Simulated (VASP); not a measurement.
# Zn2CdS3 (I-4m2) in VASP: relaxation of cell and atoms with PBE

Aim: the relaxation of cell and atoms of Zn2CdS3 with PBE.

Program: VASP 6.6.1. These are calculated values, not measurements. Logs are shortened: lines on timing, memory, paths and dates and some standing lists are left out, and cuts for length are marked.

## 1. The cell of the first run

The structure is tetragonal, space group I-4m2 (No. 119). The conventional cell has a = 3.944 Å, b = 3.944 Å, c = 16.956 Å, α = 90.00°, β = 90.00°, γ = 90.00°. Zn (site symmetry 2mm) has 4 S at 2.37 Å within 3.1 Å. Within 3.4 Å of Cd (site symmetry -4m2) lie 4 S at 2.54 Å. Within 3.1 Å of S (site symmetry 2mm) lie 2 Zn at 2.37 Å and 2 Cd at 2.54 Å. Within 3.1 Å of S (site symmetry -4m2) lie 4 Zn at 2.37 Å.

## 2. Relaxation of cell and atoms, PBE

INCAR

```
ALGO = Normal
EDIFF = 1E-6
EDIFFG = -0.01
ENCUT = 600
GGA = PE
IBRION = 2
ISIF = 3
ISMEAR = 0
KPAR = 4
LASPH = True
LCHARG = False
LREAL = False
LWAVE = False
NELM = 80
NSW = 100
PREC = Accurate
SIGMA = 0.02
```

KPOINTS

```
k-points
0
Gamma
  10 10 10
```

POSCAR

```
Zn2CdS3
1.0
   -1.9721813260      1.9721813260      8.4779021662
    1.9721813260     -1.9721813260      8.4779021662
    1.9721813260      1.9721813260     -8.4779021662
Zn Cd S
2 1 3
Direct
    0.6720167542      0.6720167542      0.0000000000
    0.3279832458      0.3279832458      0.0000000000
    0.0000000000      0.0000000000      0.0000000000
    0.5946155695      0.0946155695      0.5000000000
    0.2500000000      0.7500000000      0.5000000000
    0.9053844305      0.4053844305      0.5000000000
```

Potentials or basis: VASP PAW PBE potentials, release 64 (Zn, Cd, S).

On the command line:

```
$ cat potpaw_PBE.64/Zn/POTCAR potpaw_PBE.64/Cd/POTCAR potpaw_PBE.64/S/POTCAR > POTCAR
$ mpirun -np 4 vasp_std > vasp.out
```

OUTCAR:

```text
EDIFF = 1E-6
   EDIFFG = -0.01
   ENCUT = 600
   GGA = PE
   IBRION = 2
   ISIF = 3
   ISMEAR = 0
   LASPH = True
   LREAL = False
   NELM = 80
   NSW = 100
   PREC = Accurate

 ion  position               nearest neighbor table
   1  0.672  0.672  0.000-   4 2.37   4 2.37   5 2.37   5 2.37
   2  0.328  0.328  0.000-   6 2.37   6 2.37   5 2.37   5 2.37
   3  0.000  0.000  0.000-   4 2.54   6 2.54   4 2.54   6 2.54
   4  0.595  0.095  0.500-   1 2.37   1 2.37   3 2.54   3 2.54
   5  0.250  0.750  0.500-   2 2.37   1 2.37   2 2.37   1 2.37
   6  0.905  0.405  0.500-   2 2.37   2 2.37   3 2.54   3 2.54

  LATTYP: Found a body centered tetragonal cell.
 ALAT       =     3.9443626520
 C/A-ratio  =     4.2987437587

  Lattice vectors:

 A1 = (  -1.9721813260,   1.9721813260,   8.4779021662)
 A2 = (   1.9721813260,  -1.9721813260,   8.4779021662)
 A3 = (   1.9721813260,   1.9721813260,  -8.4779021662)

Analysis of symmetry for initial positions (statically):
=====================================================================
 Subroutine PRICEL returns:
 Original cell was already a primitive cell.

 Routine SETGRP: Setting up the symmetry group for a
 body centered tetragonal supercell.

 Subroutine GETGRP returns: Found  8 space group operations
 (whereof  8 operations were pure point group operations)
 out of a pool of 16 trial point group operations.

The static configuration has the point symmetry D_2d.

Analysis of symmetry for dynamics (positions and initial velocities):
=====================================================================
 Subroutine PRICEL returns:
 Original cell was already a primitive cell.

 Routine SETGRP: Setting up the symmetry group for a
 body centered tetragonal supercell.

 Subroutine GETGRP returns: Found  8 space group operations
 (whereof  8 operations were pure point group operations)
 out of a pool of 16 trial point group operations.

The dynamic configuration has the point symmetry D_2d.

 Subroutine INISYM returns: Found  8 space group operations
 (whereof  8 operations are pure point group operations),
 and found     1 'primitive' translations

----------------------------------------------------------------------------------------

                                     Primitive cell
[... 98 lines left out ...]
   NELM   =     80;   NELMIN=  2; NELMDL= -5     # of ELM steps
   EDIFF  = 0.1E-05   stopping-criterion for ELM
   LREAL  =      F    real-space projection
   EDIFFG = -.1E-01   stopping-criterion for IOM
   NSW    =    100    number of steps for IOM
   IBRION =      2    ionic relax: 0-MD 1-quasi-New 2-CG
   NFREE  =      1    steps in history (QN), initial steepest desc. (CG)
   ISIF   =      3    stress and relaxation
   ISYM   =      2    0-nonsym 1-usesym 2-fastsym
   POTIM  = 0.5000    time-step for ionic-motion
   TEBEG  =    0.0;   TEEND  =   0.0 temperature during run
   PSTRESS=    0.0 pullay stress
   NELECT =      54.0000    total number of electrons
   NUPDOWN=      -1.0000    fix difference up-down
   EMIN   =  10.00;   EMAX   =-10.00  energy-range for DOS
   EFERMI =   0.00;   METHOD = LEGACY
   ISMEAR =     0;   SIGMA  =   0.02  broadening in eV -4-tet -1-fermi 0-gaus
   EFERMI_NEDOS =   21; number of points for ismear=-14 and -15
   IALGO  =     38    algorithm
   IMIX   =      4    mixing-type and parameters
     AMIX     =   0.40;   BMIX     =  1.00
     AMIX_MAG =   1.60;   BMIX_MAG =  1.00
  volume/ion in A,a.u.               =      21.98       148.35
  Fermi-wavevector in a.u.,A,eV,Ry     =   1.215604  2.297158 20.105229  1.477693
  Thomas-Fermi vector in A             =   2.350985
   LORBIT       =      0    0 simple, 1 ext, 2 COOP (PROOUT), +10 PAW based schemes
   GGA     = PE    functional components
   LHFCALC =     F    Hartree Fock is set to
   AEXX    =    0.0000 exact exchange contribution
   IVDW    =     0    specifies the selected vdW correction
   LEPSILON=     F    determine dielectric tensor
   LRPA    =     F    only Hartree local field effects (RPA)
 conjugate gradient relaxation of ions
 non-spin polarized calculation
 Gauss-broadening in eV      SIGMA  =   0.02
  energy-cutoff  :      600.00
  volume of cell :      131.90
 maximum number of plane-waves:      4427
   NGX = 35   NGY = 35   NGZ = 35

--------------------------------------- Ionic step        1  -------------------------------------------

 number of electron      53.9999993 magnetization

 Free energy of the ion-electron system (eV)
  ---------------------------------------------------
  ext. energy  EPLUGINS =         0.00000000
  ---------------------------------------------------
  free energy    TOTEN  =       -19.76461700 eV

  energy without entropy =      -19.76461700  energy(sigma->0) =      -19.76461700

------------------------ aborting loop because EDIFF is reached ----------------------------------------

  FORCE on cell =-STRESS in cart. coord.  units (eV):
  Direction    XX          YY          ZZ          XY          YZ          ZX
  --------------------------------------------------------------------------------------
  -------------------------------------------------------------------------------------
  Total        0.1521649      0.1521649      0.2018115      0.0000000      0.0000000     -0.0000000
  in kB        1.8483442      1.8483442      2.4514010      0.0000000      0.0000000     -0.0000000
  external PRESSURE =       2.0493631 kB  Pullay stress =       0.0000000 kB
[... 147 lines left out ...]
--------------------------------------- Ionic step        5  -------------------------------------------

 number of electron      53.9999994 magnetization

 Free energy of the ion-electron system (eV)
  ---------------------------------------------------
  ext. energy  EPLUGINS =         0.00000000
  ---------------------------------------------------
  free energy    TOTEN  =       -19.76490421 eV

  energy without entropy =      -19.76490421  energy(sigma->0) =      -19.76490421

 E-fermi :   1.6858     XC(G=0):  -9.3219

 val. band max:        1.5781342750   @ k =   0.0000   0.0000   0.0000
 cond. band min:       3.1101866008   @ k =   0.0000   0.0000   0.0000
 fundamental gap:      1.5320523257
 Fermi energy:         1.6857839572

 k-point     1 :       0.0000    0.0000    0.0000
  band No.  band energies     occupation
      1     -11.1369      2.00000
      2     -10.5059      2.00000
      3     -10.3067      2.00000
      4      -5.9937      2.00000
      5      -5.9928      2.00000
      6      -5.9928      2.00000
[... 829 lines left out ...]
     31       6.7360      0.00000
     32       6.9996      0.00000

 [... further k-points ...]
[... 5 lines left out ...]
  --------------------------------------------------------------------------------------
  -------------------------------------------------------------------------------------
  Total       -0.0094403     -0.0094403      0.0243424      0.0000000      0.0000000     -0.0000000
  in kB       -0.1143362     -0.1143362      0.2948221      0.0000000      0.0000000     -0.0000000
  external PRESSURE =       0.0220499 kB  Pullay stress =       0.0000000 kB
[... 21 lines left out ...]
  FREE ENERGIE OF THE ION-ELECTRON SYSTEM (eV)
  ---------------------------------------------------
  free  energy   TOTEN  =       -19.7649042054 eV

  energy  without entropy=      -19.7649042054  energy(sigma->0) =      -19.76490421

 reached required accuracy - stopping structural energy minimisation
```

CONTCAR:

```text
Zn2CdS3
   1.00000000000000
    -1.9737515265409558    1.9737515265409558    8.4892524722454521
     1.9737515265409558   -1.9737515265409558    8.4892524722454521
     1.9737515265409558    1.9737515265409558   -8.4892524722454521
  Zn              Cd              S
     2     1     3
Direct
     0.6720386715326162    0.6720386715326162    0.0000000000000000
     0.3279613284673839    0.3279613284673839    0.0000000000000000
     0.0000000000000000    0.0000000000000000    1.0000000000000000
     0.5946951799837360    0.0946951799837360    0.5000000000000000
     0.2500000000000000    0.7500000000000000    0.5000000000000000
     0.9053048200162640    0.4053048200162639    0.5000000000000000

  0.00000000E+00  0.00000000E+00  0.00000000E+00
  0.00000000E+00  0.00000000E+00  0.00000000E+00
  0.00000000E+00  0.00000000E+00  0.00000000E+00
  0.00000000E+00  0.00000000E+00  0.00000000E+00
  0.00000000E+00  0.00000000E+00  0.00000000E+00
  0.00000000E+00  0.00000000E+00  0.00000000E+00
```

Run time: 22 min. Hardware: 4 MPI ranks of Oxide Virtual Turin-like, shared host; peak memory 1.2 GiB.

Results:

| Quantity | Value |
| --- | --- |
| Free energy | -19.7649 eV |
| Relaxed volume | 22.05 Å³/atom |
| Relaxed cell | a = 8.936 Å, b = 8.936 Å, c = 8.936 Å, α = 154.48°, β = 154.48°, γ = 36.40° |
| Space group after relaxing (to 0.1 Å) | I-4m2 (No. 119) |
| Energy gained by relaxing | 0.0 meV/atom |
| Ionic steps | 5 |
| Pressure after relaxing | 0.0 GPa |
| Largest force after relaxing | 0.008 eV/Å |
| Band gap on the k mesh | 1.53 eV |

Forces in eV/Å, atoms in the order of the input:
```
Zn   0.000  0.000  0.005
Zn   0.000  0.000 -0.005
Cd   0.000  0.000  0.000
S    0.000  0.000  0.008
S    0.000  0.000  0.000
S    0.000  0.000 -0.008
```

Step by step:
| step | energy change (eV) | largest force (eV/Å) | pressure (GPa) | volume (Å³) |
| --- | --- | --- | --- | --- |
| 1 | 0.0000 | 0.0226 | 0.20 | 131.90 |
| 2 | -0.0002 | 0.0091 | -0.07 | 132.44 |
| 3 | -0.0003 | 0.0126 | -0.02 | 132.30 |
| 4 | -0.0003 | 0.0130 | 0.01 | 132.29 |
| 5 | -0.0003 | 0.0082 | 0.00 | 132.29 |

Final structure:
```xyz
6
Lattice="-1.9738 1.9738 8.4893 1.9738 -1.9738 8.4893 1.9738 1.9738 -8.4893" Properties=species:S:1:pos:R:3 pbc="T T T"
Zn    0.0000    0.0000   11.4102
Zn    0.0000    0.0000    5.5683
Cd    1.9738    1.9738   -8.4893
S     0.0000    1.9738    1.6078
S     1.9738    0.0000    4.2446
S     0.0000    1.9738    6.8815
```

Levels at points of the mesh, in eV from the valence-band top:
```
           k point  band 24  band 25  band 26  band 27  band 28  band 29  band 30  band 31
(0.00, 0.00, 0.00)    -1.39    -0.11     0.00     0.00     1.53     3.86     4.02     4.21
(0.50, 0.00, 0.00)    -0.98    -0.97    -0.81    -0.52     3.04     4.04     4.09     6.01
(0.50, 0.50, 0.00)    -2.33    -2.28    -2.00    -1.99     3.48     4.04     4.68     4.89
(0.50, 0.50, 0.50)    -0.74    -0.74    -0.44    -0.44     3.10     3.20     3.68     4.06
```

A k mesh can miss the band edges.
